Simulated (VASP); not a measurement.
Input of a VASP 6.6.1 run:

Contents of POSCAR:

```
NiSO
1.0
    3.0482173009      0.0000000000      0.0000000000
   -1.5241086505      2.6398336188      0.0000000000
    0.0000000000      0.0000000000     28.7292417592
Ni O S
1 1 1
Direct
    0.0000000000      0.0000000000      0.3174683173
    0.3333333333      0.6666666667      0.3483859045
    0.6666666667      0.3333333333      0.2739547793
```

File INCAR.step1:

```
PREC = Accurate
ENCUT = 520
ISMEAR = 0
SIGMA = 0.01
LREAL = F
LASPH = T
NELM = 100
LDIPOL = T
IDIPOL = 3
DIPOL = 0.5 0.5 0.313
NBANDS = 18
GGA = PE
ALGO = Normal
EDIFF = 1E-4
LWAVE = T
LCHARG = F
```

The input INCAR.step2:

```
PREC = Accurate
ENCUT = 520
EDIFF = 1E-7
ISMEAR = 0
SIGMA = 0.01
LREAL = F
LASPH = T
NELM = 100
ALGO = Normal
ISIF = 2
LWAVE = F
LCHARG = T
LDIPOL = T
IDIPOL = 3
DIPOL = 0.5 0.5 0.313
METAGGA = R2SCAN
LMIXTAU = T
LELF = T
LVHAR = T
LVACPOTAV = T
NBANDS = 18
ISTART = 1
```

KPOINTS

```
Automatic mesh
0
Gamma
  12 12 1
```

Potentials or basis: VASP PAW PBE potentials, release 64 (Ni, O, S).

Command:

```bash
$ cat potpaw_PBE.64/Ni/POTCAR potpaw_PBE.64/O/POTCAR potpaw_PBE.64/S/POTCAR > POTCAR
$ cp INCAR.step1 INCAR
$ mpirun -np 1 vasp_std > vasp.out
$ cp INCAR.step2 INCAR
$ mpirun -np 1 vasp_std > vasp.out
```

Estimate the band gap on the k mesh.

0.52 eV (least direct gap 1.15 eV).

Predict the largest force.

0.039 eV/Å.

Forces on the atoms (eV/Å):
```
Ni   0.000  0.000  0.022
O    0.000  0.000  0.017
S    0.000  0.000 -0.039
```

Caveat: the PAW data sets were made with another functional, which shifts forces and pressure a little; the run has no spin polarisation. Spin polarisation is off, so any magnetic state and its effect on volume and gap are missing.

The r2SCAN single point behind this (3 atoms in its input) took 4 min of wall time on one MPI rank of Intel Xeon 6975P-C (Granite Rapids). The host was shared, so the time is rough.
